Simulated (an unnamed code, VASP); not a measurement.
**Two plane-wave programs on Cd3H2**

```
Cd H
1.0
     3.26127    0.00000    0.00000
    -1.63063    2.82434    0.00000
     0.00000    0.00000    9.38463
Cd H
3 2
Direct
  0.00000 0.00000 0.00000
  0.33333 0.66667 0.73691
  0.66667 0.33333 0.26309
  0.33333 0.66667 0.36038
  0.66667 0.33333 0.63962
```

Alike in both runs: functional PBE; k mesh 12 × 12 × 4; occupations gaussian, width 0.1 eV; no spin polarisation.

The unnamed code relaxed the structure, and its values are those at the end. VASP's run is a single point on that final structure, the one shown.

|  | VASP | unnamed code |
| --- | --- | --- |
| version | VASP 6.6.1 | unnamed code |
| potentials or method | VASP PAW PBE potentials, release 64 (Cd, H) | scalar-relativistic, plane waves, PAW |
| plane-wave cutoff (eV) | 520 | 420 |
| valence electrons in the cell | 38 | 62 |

```tsv
	VASP	unnamed code	unnamed code less VASP
gap on the k mesh at the Fermi level (eV)	none	none	-
pressure (GPa)	0.2	0.0	-0.22
rms of the force components (eV/Å)	0.006	0.001	-0.0049
```

A gap of «none» marks a metal or a gap that the smearing closes. VASP's potentials hold 38 valence electrons a cell and the unnamed code's 62, so a difference there can come from the potentials and not from the codes.

Run times:

|  | unnamed code | VASP |
| --- | --- | --- |
| wall time | 65 s | not given |
| run on | 1 thread | 1 core |
| processor | Arm Neoverse V2 | Intel Xeon Platinum 8259CL (Skylake/Cascade Lake) |
| launch command | `dft run input.yaml --threads 1 --pin off --max-ram 2560MiB --backend cpu --events-out ev --progress --plain --runs-dir out` | `mpirun -np 1 vasp_std > vasp.out` |

Each run was timed once on a shared host, so it is rough. The unnamed code's time covers its whole relaxation, of 7 steps. The unnamed code was a development build.
